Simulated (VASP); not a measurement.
## W: single point with PBEsol

The system is W.

```xyz
1
Lattice="2.8270 0.0000 0.0000 0.0000 2.8270 0.0000 1.4135 1.4135 1.9990" Properties=species:S:1:pos:R:3 pbc="T T T"
W     0.0000    0.0000    0.0000
```

This isn't the form of W at room conditions, which is bcc.

| Item | Value |
| --- | --- |
| Program | VASP 6.6.1 |
| Task | single point |
| Functional | PBEsol |
| Potentials or basis | VASP PAW PBE potentials, release 64 (W_sv) |
| Cutoff | 520 eV |
| k mesh | 12 × 12 × 17 |
| Occupations | gaussian, width 0.1 eV |
| Spin | no spin polarisation |

```yaml
Pressure: 0.5 GPa
Band_gap_on_the_k_mesh: zero (bands 7 and 8 overlap by 3.81 eV)
```

Levels at points of the mesh, in eV from the Fermi level:
| k point | band 5 | band 6 | band 7 | band 8 | band 9 | band 10 |
| --- | --- | --- | --- | --- | --- | --- |
| (0.00, 0.00, 0.00) | -9.15 | -0.60 | -0.59 | -0.59 | 2.64 | 2.65 |
| (0.50, 0.00, 0.00) | -5.76 | -0.84 | -0.84 | 0.73 | 5.24 | 5.24 |
| (0.00, 0.50, 0.00) | -5.76 | -0.84 | -0.84 | 0.73 | 5.24 | 5.24 |
| (0.50, 0.50, 0.00) | -5.69 | -4.69 | 3.22 | 5.20 | 6.01 | 6.01 |

Run time: 82 s on 1 thread of Intel(R) Xeon(R) 6975P-C (Granite Rapids), on a shared host, peak memory 0.34 GiB.

Caveat: the PAW data sets were made with another functional, which shifts forces and pressure a little; spin-orbit coupling is left out, which moves the levels of the heavy elements.
